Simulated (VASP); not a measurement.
# Mg5Cd3O8 (P1) in VASP: single point with PBEsol

Aim: the single point of Mg5Cd3O8 with PBEsol.

Everything below comes from runs of VASP 6.6.1. Logs are shortened: lines on timing, memory, paths and dates and some standing lists are left out, and cuts for length are marked.

## (1) The cell of the first run

The typed cell holds 128 atoms: a = 12.510 Å, b = 12.510 Å, c = 12.510 Å, α = 60.00°, β = 60.00°, γ = 60.00°.

## (2) Single point, PBEsol

INCAR reads:

```
PREC = Accurate
ENCUT = 700
EDIFF = 1E-6
ISMEAR = -1
SIGMA = 0.05
LREAL = Auto
LASPH = T
NELM = 120
ALGO = Normal
ISIF = 2
LWAVE = F
LCHARG = F
GGA = PS
NBANDS = 446
GGA_COMPAT = F
ISYM = -1
KPAR = 1
```

KPOINTS reads:

```
explicit points
1
Reciprocal
  0.50000000   0.50000000   0.50000000 1
```

POSCAR reads:

```
Mg5Cd3O8
1.0
    0.0000000000      8.8457869265      8.8457869265
    8.8457869265      0.0000000000      8.8457869265
    8.8457869265      8.8457869265      0.0000000000
O Mg Cd
64 40 24
Direct
    0.3762390000      0.1234540000      0.1077030000
    0.8763480000      0.1257620000      0.1249820000
    0.1181510000      0.3676530000      0.3825930000
    0.3766190000      0.6420860000      0.1070580000
    0.3822010000      0.1164880000      0.6227910000
    0.6318110000      0.3522930000      0.3816160000
[... 120 lines left out ...]
    0.2526150000      0.4954300000      0.5002800000
    0.9968800000      0.7443920000      0.7527130000
```

Potentials or basis: VASP PAW PBE potentials, release 64 (O, Mg, Cd).

Launch:

```bash
$ cat potpaw_PBE.64/O/POTCAR potpaw_PBE.64/Mg/POTCAR potpaw_PBE.64/Cd/POTCAR > POTCAR
$ mpirun -np 4 vasp_std > vasp.out
```

OUTCAR:

```text
PREC = Accurate
   ENCUT = 700
   EDIFF = 1E-6
   ISMEAR = -1
   LREAL = Auto
   LASPH = T
   NELM = 120
   ISIF = 2
   GGA = PS
   ISYM = -1

 ion  position               nearest neighbor table
   1  0.376  0.123  0.108-  74 2.15  66 2.15 117 2.22 118 2.23 113 2.35 106 2.36
   2  0.876  0.126  0.125-  73 2.11  75 2.14  65 2.15  69 2.16  85 2.17  86 2.21
   3  0.118  0.368  0.383-  87 2.10 106 2.24 108 2.24  78 2.25  76 2.25 120 2.33
   4  0.377  0.642  0.107-  77 2.09  88 2.13 109 2.22 107 2.26 115 2.36 120 2.39
   5  0.382  0.116  0.623-  68 2.12  89 2.15  80 2.18  90 2.18  78 2.22 110 2.31
   6  0.632  0.352  0.382-  81 2.10  90 2.12  69 2.12 111 2.32 121 2.33 115 2.34
[... 145 lines left out ...]
                           103 3.08  87 3.09 100 3.14  76 3.17  99 3.19 122 3.19 120 3.20  78 3.21
 109  0.250  0.757  0.243-   4 2.22   9 2.23  23 2.28  37 2.29  21 2.30  38 2.33 124 3.05 117 3.09
                            77 3.10  88 3.15  99 3.17  73 3.17 101 3.17 120 3.18 115 3.19 122 3.21
 110  0.250  0.245  0.755-  40 2.25  22 2.26  25 2.28  39 2.28   5 2.31  10 2.31  74 3.06  89 3.06
                           124 3.06  80 3.12  82 3.12  85 3.13  78 3.13 100 3.13 102 3.14  92 3.14
 111  0.507  0.497  0.498-  11 2.24  40 2.26  26 2.26  23 2.27  41 2.32   6 2.32 103 3.04 121 3.06
                            81 3.07  84 3.08  83 3.11 102 3.12  93 3.15 115 3.15 101 3.16  92 3.19
 112  0.251  0.751  0.751-  30 2.21  11 2.24  29 2.25  15 2.33  46 2.34  45 2.36  77 3.08 119 3.11
                            95 3.11  83 3.11  84 3.13 104 3.13  89 3.14  93 3.15 126 3.15  92 3.16
 113  0.501  0.001  0.248-  12 2.22  24 2.33  18 2.33  58 2.33  50 2.35   1 2.35 125 3.08 101 3.11
                           126 3.11  70 3.12 118 3.13 106 3.13  96 3.13 117 3.14  93 3.15  86 3.16
 114  0.998  0.004  0.749-   8 2.30  52 2.30  28 2.31  15 2.33  64 2.35  29 2.38 100 3.09  71 3.09
                           119 3.11  87 3.11 125 3.15 105 3.15  65 3.16 112 3.17 126 3.17  89 3.19
 115  0.502  0.500  0.248-  54 2.29  19 2.30  23 2.31   6 2.34  53 2.34   4 2.36 121 3.10  96 3.12
                           107 3.12  97 3.12 120 3.13 127 3.14 101 3.15 111 3.15  69 3.16 109 3.19
 116  0.752  0.749  0.501-  12 2.23  31 2.29  61 2.32  60 2.34  27 2.35  14 2.38 108 3.06  68 3.10
                           122 3.10 104 3.11  93 3.11  98 3.13  99 3.13 123 3.13  86 3.14  72 3.15
 117  0.250  0.000  0.249-   9 2.20   1 2.22  49 2.34  38 2.35  58 2.36  33 2.36 109 3.09 106 3.11
                           124 3.12 113 3.14 101 3.16 126 3.16  74 3.18  73 3.19  94 3.19  83 3.19
 118  0.504  0.248  0.995-  13 2.20   1 2.23  34 2.25  43 2.29  59 2.31  50 2.38 125 3.05  71 3.09
                           102 3.09  84 3.12 113 3.13  66 3.14 106 3.17  74 3.17  95 3.17 107 3.18
 119  0.999  0.754  0.996-   7 2.24  51 2.24  45 2.33  15 2.33  64 2.34  42 2.34 112 3.11  99 3.11
                           114 3.11 128 3.13  70 3.13  77 3.14 125 3.14  95 3.15  79 3.16  65 3.16
 120  0.251  0.498  0.251-  34 2.23  37 2.24  51 2.24   3 2.33  53 2.35   4 2.39 127 3.11 115 3.13
                           106 3.14  78 3.16  95 3.16  76 3.17  77 3.18 109 3.18  96 3.19  99 3.19
 121  0.749  0.498  0.251-   7 2.24  56 2.28  36 2.29  54 2.31  41 2.32   6 2.33 111 3.06  94 3.06
                            97 3.09 115 3.10 101 3.11 103 3.11  67 3.11  76 3.11  81 3.13  79 3.14
 122  0.997  0.754  0.503-   9 2.22  14 2.22  37 2.26  48 2.31  61 2.32  57 2.39 128 3.07 105 3.09
                           116 3.10  98 3.14  72 3.16  73 3.18 108 3.19  83 3.20  99 3.21 109 3.21
 123  0.751  0.499  0.751-  13 2.22  14 2.24  62 2.31  44 2.32  47 2.32  60 2.33 107 3.04 108 3.06
                           100 3.11 116 3.13  82 3.14  75 3.14  97 3.14  71 3.14 104 3.15 103 3.17
 124  0.250  0.000  0.999-  63 2.30  39 2.31  25 2.32  21 2.33  49 2.33  38 2.33 109 3.05 110 3.06
                            89 3.10  77 3.12  88 3.12 117 3.12  65 3.12  66 3.14  80 3.15  85 3.15
 125  0.747  0.004  0.002-  64 2.28  42 2.30  28 2.30  24 2.31  50 2.32  43 2.32 118 3.05 113 3.08
                            66 3.12  75 3.12  70 3.12  71 3.13  65 3.13 119 3.14 114 3.15  86 3.15
 126  0.254  0.002  0.498-  29 2.27  18 2.29  52 2.31  46 2.32  58 2.33  33 2.37  78 3.07 106 3.11
                           113 3.11  89 3.13  93 3.14  68 3.14 112 3.15 117 3.16 114 3.17  83 3.19
 127  0.253  0.495  0.500-  57 2.21  53 2.28  22 2.32  40 2.33  23 2.37  37 2.41  78 3.11 120 3.11
                           115 3.14  83 3.15 110 3.16  92 3.16  90 3.17 111 3.19 108 3.21  82 3.21
 128  0.997  0.744  0.753-  64 2.23  57 2.24  32 2.27  29 2.29  45 2.33  48 2.39 122 3.07  82 3.07
                            79 3.09  72 3.09  67 3.10 119 3.13  92 3.15  83 3.19 105 3.19  91 3.21

IMPORTANT INFORMATION: All symmetrisations will be switched off!
NOSYMM: (Re-)initialisation of all symmetry stuff for point group C_1.

----------------------------------------------------------------------------------------

                                     Primitive cell

  volume of cell :    1384.3293

  direct lattice vectors                    reciprocal lattice vectors
     0.000000000  8.845786927  8.845786927    -0.056524084  0.056524084  0.056524084
     8.845786927  0.000000000  8.845786927     0.056524084 -0.056524084  0.056524084
     8.845786927  8.845786927  0.000000000     0.056524084  0.056524084 -0.056524084

  length of vectors
    12.509831841 12.509831841 12.509831841     0.097902585  0.097902585  0.097902585

  position of ions in fractional coordinates (direct lattice)
     0.376239000  0.123454000  0.107703000
     0.876348000  0.125762000  0.124982000
     0.118151000  0.367653000  0.382593000
     0.376619000  0.642086000  0.107058000
     0.382201000  0.116488000  0.622791000
     0.631811000  0.352293000  0.381616000
[... 120 lines left out ...]
     0.252615000  0.495430000  0.500280000
     0.996880000  0.744392000  0.752713000

  ion indices of the primitive-cell ions
   primitive index   ion index
                 1           1
                 2           2
                 3           3
                 4           4
                 5           5
                 6           6
[... 67 lines left out ...]
                74          74
                75          75
   k-points           NKPTS =      1   k-points in BZ     NKDIM =      1   number of bands    NBANDS=    448
   number of dos      NEDOS =    301   number of ions     NIONS =    128
   total plane-waves  NPLWV = ******
   dimension x,y,z NGX =   108 NGY =  108 NGZ =  108
   dimension x,y,z NGXF=   216 NGYF=  216 NGZF=  216
   ions per type =              64  40  24
   NGX,Y,Z   is equivalent  to a cutoff of  14.35, 14.35, 14.35 a.u.
   NGXF,Y,Z  is equivalent  to a cutoff of  28.70, 28.70, 28.70 a.u.
 SYSTEM =  unknown system
   PREC   = accura    normal or accurate (medium, high low for compatibility)
   ISTART =      0    job   : 0-new  1-cont  2-samecut
   ICHARG =      2    charge: 1-file 2-atom 10-const
   ISPIN  =      1    spin polarized calculation?
   LNONCOLLINEAR =      F non collinear calculations
   LSORBIT =      F    spin-orbit coupling
   LASPH  =      T    aspherical Exc in radial PAW
   ENCUT  =  700.0 eV  51.45 Ry    7.17 a.u.  26.99 26.99 26.99*2*pi/ulx,y,z
   NELM   =    120;   NELMIN=  2; NELMDL= -5     # of ELM steps
   EDIFF  = 0.1E-05   stopping-criterion for ELM
   LREAL  =      T    real-space projection
   EDIFFG = 0.1E-04   stopping-criterion for IOM
   NSW    =      0    number of steps for IOM
   IBRION =     -1    ionic relax: 0-MD 1-quasi-New 2-CG
   NFREE  =      0    steps in history (QN), initial steepest desc. (CG)
   ISIF   =      2    stress and relaxation
   ISYM   =     -1    0-nonsym 1-usesym 2-fastsym
   POTIM  = 0.5000    time-step for ionic-motion
   TEBEG  =    0.0;   TEEND  =   0.0 temperature during run
   PSTRESS=    0.0 pullay stress
   NELECT =     752.0000    total number of electrons
   NUPDOWN=      -1.0000    fix difference up-down
   EMIN   =  10.00;   EMAX   =-10.00  energy-range for DOS
   EFERMI =   0.00;   METHOD = LEGACY
   ISMEAR =    -1;   SIGMA  =   0.05  broadening in eV -4-tet -1-fermi 0-gaus
   EFERMI_NEDOS =   21; number of points for ismear=-14 and -15
   IALGO  =     38    algorithm
   IMIX   =      4    mixing-type and parameters
     AMIX     =   0.40;   BMIX     =  1.00
     AMIX_MAG =   1.60;   BMIX_MAG =  1.00
  volume/ion in A,a.u.               =      10.82        72.98
  Fermi-wavevector in a.u.,A,eV,Ry     =   1.335778  2.524255 24.276916  1.784303
  Thomas-Fermi vector in A             =   2.464456
   LORBIT       =      0    0 simple, 1 ext, 2 COOP (PROOUT), +10 PAW based schemes
   GGA     = PS    functional components
   LHFCALC =     F    Hartree Fock is set to
   AEXX    =    0.0000 exact exchange contribution
   IVDW    =     0    specifies the selected vdW correction
   LEPSILON=     F    determine dielectric tensor
   LRPA    =     F    only Hartree local field effects (RPA)
 non-spin polarized calculation
  energy-cutoff  :      700.00
  volume of cell :     1384.33
 maximum number of plane-waves:     58166
 NGX is ok and might be reduce to   108

 number of electron     752.0000003 magnetization

 Free energy of the ion-electron system (eV)
  ---------------------------------------------------
  ext. energy  EPLUGINS =         0.00000000
  ---------------------------------------------------
  free energy    TOTEN  =      -695.62470134 eV

  energy without entropy =     -695.62470134  energy(sigma->0) =     -695.62470134

 E-fermi :   4.0724     XC(G=0): -11.5463

 val. band max:        2.8273419365   @ k =   0.5000   0.5000   0.5000
 cond. band min:       5.2506553557   @ k =   0.5000   0.5000   0.5000
 fundamental gap:      2.4233134191
 Fermi energy:         4.0723899237

 k-point     1 :       0.5000    0.5000    0.5000
  band No.  band energies     occupation
      1     -14.6048      2.00000
      2     -14.5788      2.00000
      3     -14.3360      2.00000
      4     -14.3196      2.00000
      5     -14.2955      2.00000
      6     -14.2589      2.00000
[... 380 lines left out ...]
    387       7.5520      0.00000
    388       7.6728      0.00000
 [bands above 388 left out]

------------------------ aborting loop because EDIFF is reached ----------------------------------------

  FORCE on cell =-STRESS in cart. coord.  units (eV):
  Direction    XX          YY          ZZ          XY          YZ          ZX
  --------------------------------------------------------------------------------------
  -------------------------------------------------------------------------------------
  Total        3.3027255      3.1879637      3.2776684     -2.3010202     -0.1404559      0.8010762
  in kB        3.8224662      3.6896446      3.7934658     -2.6631253     -0.1625591      0.9271393
  external PRESSURE =       3.7685255 kB  Pullay stress =       0.0000000 kB

 VOLUME and BASIS-vectors are now :
 -----------------------------------------------------------------------------
  energy-cutoff  :      700.00
  volume of cell :     1384.33
      direct lattice vectors                 reciprocal lattice vectors
     0.000000000  8.845786927  8.845786927    -0.056524084  0.056524084  0.056524084
     8.845786927  0.000000000  8.845786927     0.056524084 -0.056524084  0.056524084
     8.845786927  8.845786927  0.000000000     0.056524084  0.056524084 -0.056524084

 POSITION                                       TOTAL-FORCE (eV/Angst)
 -----------------------------------------------------------------------------------
      2.04477      4.28085      4.42018        -0.070202     -0.070930      0.009487
      2.21803      8.85755      8.86445        -0.000076     -0.001063     -0.002909
      6.63652      4.42947      4.29732         0.002215      0.004605     -0.073781
      6.62677      4.27850      9.01125        -0.015717     -0.068330      0.061798
      6.53950      8.88995      4.41130        -0.064753      0.000946      0.001397
      6.49200      8.96456      8.70517        -0.069549      0.069398     -0.070094
[... 120 lines left out ...]
      8.80784      6.65995      6.61705        -0.020815     -0.014902      0.004969
     13.24307     15.47653     15.40292        -0.009561     -0.009483     -0.008770
 -----------------------------------------------------------------------------------
    total drift:                                0.017109     -0.014425     -0.004661

  FREE ENERGIE OF THE ION-ELECTRON SYSTEM (eV)
  ---------------------------------------------------
  free  energy   TOTEN  =      -695.6247013443 eV

  energy  without entropy=     -695.6247013441  energy(sigma->0) =     -695.62470134
```

Wall time 18 min (4 MPI ranks of AMD EPYC 7R43 (Zen 3), shared host); peak memory 0.96 GiB.

Results:

```
Free energy            : -695.6247 eV
Pressure               : 0.4 GPa
Largest force          : 0.121 eV/Å
Band gap on the k mesh : 2.42 eV
```

Forces in eV/Å, atoms in the order of the input:
```
O   -0.070 -0.071  0.009
O    0.000 -0.001 -0.003
O    0.002  0.005 -0.074
O   -0.016 -0.068  0.062
O   -0.065  0.001  0.001
O   -0.070  0.069 -0.070
O    0.000 -0.002 -0.002
O    0.079 -0.068  0.000
O    0.009 -0.002 -0.007
O    0.066 -0.002 -0.003
O   -0.003 -0.006 -0.003
O    0.002  0.002 -0.001
O   -0.079  0.000  0.002
O    0.066  0.070 -0.004
O    0.064  0.066  0.067
O    0.000  0.004  0.001
O    0.002 -0.070 -0.001
O    0.067  0.057  0.081
O   -0.075  0.070  0.003
O    0.000 -0.079  0.001
O    0.001 -0.073 -0.069
O    0.003  0.003 -0.071
O    0.077 -0.004  0.061
O   -0.066 -0.001 -0.071
O    0.001  0.079  0.069
O    0.000  0.087 -0.003
O   -0.060 -0.071  0.004
O    0.070  0.002  0.070
O   -0.073 -0.014 -0.007
O    0.001  0.013 -0.005
O    0.072  0.002  0.003
O    0.000  0.000 -0.078
O    0.069 -0.064 -0.009
O   -0.012  0.005  0.014
O   -0.001 -0.004  0.000
O   -0.073 -0.001 -0.002
O    0.010 -0.067  0.013
O   -0.063  0.072  0.070
O   -0.001 -0.075 -0.075
O   -0.001  0.072  0.004
O    0.064  0.002  0.066
O    0.059  0.071 -0.001
O   -0.074 -0.068 -0.002
O   -0.068  0.000 -0.079
O   -0.068  0.067 -0.061
O   -0.002  0.071  0.061
O    0.068 -0.003  0.076
O    0.075 -0.057 -0.075
O    0.065 -0.061  0.000
O    0.076  0.056  0.069
O   -0.001  0.003  0.003
O    0.069  0.001  0.072
O   -0.082  0.063 -0.060
O    0.001 -0.071  0.076
O    0.000  0.004  0.001
O    0.001  0.076 -0.005
O    0.015  0.060  0.007
O   -0.068  0.063 -0.070
O    0.002 -0.071  0.000
O   -0.002 -0.061 -0.061
O    0.001 -0.066  0.068
O    0.000  0.067 -0.001
O   -0.067 -0.002  0.002
O    0.009 -0.074 -0.070
Mg   0.010  0.007  0.006
Mg  -0.012 -0.006 -0.005
Mg  -0.005  0.006  0.000
Mg   0.004  0.003  0.001
Mg  -0.008  0.005 -0.002
Mg   0.000  0.005 -0.006
Mg  -0.002 -0.010  0.008
Mg   0.011 -0.003 -0.004
Mg   0.003 -0.014 -0.006
Mg   0.005 -0.008  0.004
Mg  -0.002  0.014  0.004
Mg  -0.001 -0.001 -0.001
Mg  -0.001  0.001  0.000
Mg  -0.005  0.001 -0.006
Mg   0.002 -0.004 -0.007
Mg  -0.009  0.004  0.002
Mg   0.000  0.004 -0.002
Mg   0.004  0.008 -0.009
Mg  -0.002  0.012  0.005
Mg  -0.002 -0.007  0.000
Mg   0.008 -0.004 -0.004
Mg   0.002  0.005  0.005
Mg   0.005 -0.009  0.006
Mg  -0.001  0.001  0.008
Mg  -0.002  0.005  0.005
Mg  -0.009  0.009 -0.002
Mg   0.003 -0.008 -0.009
Mg   0.006  0.006  0.001
Mg  -0.003  0.001 -0.001
Mg  -0.001 -0.005  0.001
Mg   0.000 -0.009 -0.001
Mg  -0.002  0.012 -0.007
Mg  -0.003  0.008  0.010
Mg   0.006 -0.008 -0.002
Mg  -0.002 -0.007  0.007
Mg  -0.003  0.006 -0.001
Mg   0.003 -0.003  0.005
Mg  -0.003  0.000 -0.001
Mg  -0.005  0.000 -0.005
Mg   0.010 -0.008  0.003
Cd   0.012 -0.008 -0.018
Cd  -0.025  0.007  0.004
Cd  -0.016  0.024  0.011
Cd   0.025 -0.016 -0.013
Cd   0.004 -0.009  0.012
Cd   0.001  0.004 -0.012
Cd  -0.014  0.004  0.019
Cd   0.019 -0.006 -0.001
Cd  -0.001 -0.028 -0.002
Cd  -0.006  0.002 -0.003
Cd   0.004 -0.007 -0.015
Cd  -0.011  0.024 -0.006
Cd   0.004  0.009  0.001
Cd  -0.011  0.005 -0.005
Cd   0.008 -0.017  0.023
Cd   0.003  0.024  0.007
Cd   0.005 -0.003 -0.012
Cd   0.008  0.012  0.005
Cd  -0.003 -0.002  0.004
Cd   0.001  0.005 -0.003
Cd   0.013 -0.004  0.002
Cd   0.002 -0.004  0.010
Cd  -0.021 -0.015  0.005
Cd  -0.010 -0.009 -0.009
```

Caveat: the PAW data sets were made with another functional, which shifts forces and pressure a little; a shifted mesh leaves out Γ, where band edges can lie. A k mesh can miss the band edges.
